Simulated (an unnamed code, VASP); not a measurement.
## TiCo in VASP and in the unnamed code

```xyz
2
Lattice="2.9022 0.0000 0.0000 0.0000 2.9022 0.0000 0.0000 0.0000 2.9022" Properties=species:S:1:pos:R:3 pbc="T T T"
Co    0.0000    0.0000    0.0000
Ti    1.4511    1.4511    1.4511
```

Alike in both runs: functional LDA; k mesh 16 × 16 × 16; occupations methfessel-paxton of order 1, width 0.1 eV; collinear spin.

The unnamed code relaxed the structure, and its values are those at the end. VASP's run is a single point on that final structure, the one shown.

|  | VASP | unnamed code |
| --- | --- | --- |
| version | VASP 6.6.1 | unnamed code |
| potentials or method | VASP PAW LDA potentials, release 64 (Co, Ti_sv) | scalar-relativistic, plane waves, PAW |
| plane-wave cutoff (eV) | 600 | 420 |
| valence electrons in the cell | 21 | 29 |

```csv
,VASP,unnamed code,unnamed code less VASP
gap on the k mesh at the Fermi level (eV),none,none,-
pressure (GPa),-0.5,0.0,+0.45
net moment per atom (μB),0.07,0.12,+0.050
size of the moment on the site where the two differ most (μB),0.13,0.24,+0.104
```

LDA's correlation is that of Perdew and Zunger in VASP and of Perdew and Wang (1992) in the unnamed code. Site moments also hang on the region over which each program counts them. A gap of «none» marks a metal or a gap that the smearing closes. VASP's potentials hold 21 valence electrons a cell and the unnamed code's 29, so a difference there can come from the potentials and not from the codes.

Run times:

- unnamed code: 76 s of wall time on 1 thread of an Arm Neoverse V2, started by `dft run input.yaml --threads 1 --pin off --max-ram 3072MiB --backend cpu --events-out ev --progress --plain --runs-dir out`.

Each run was timed once on a host shared with other jobs, which can slow it. The unnamed code's time covers its whole relaxation, of 7 steps. The unnamed code was a development build. These times show the scale of the cost.
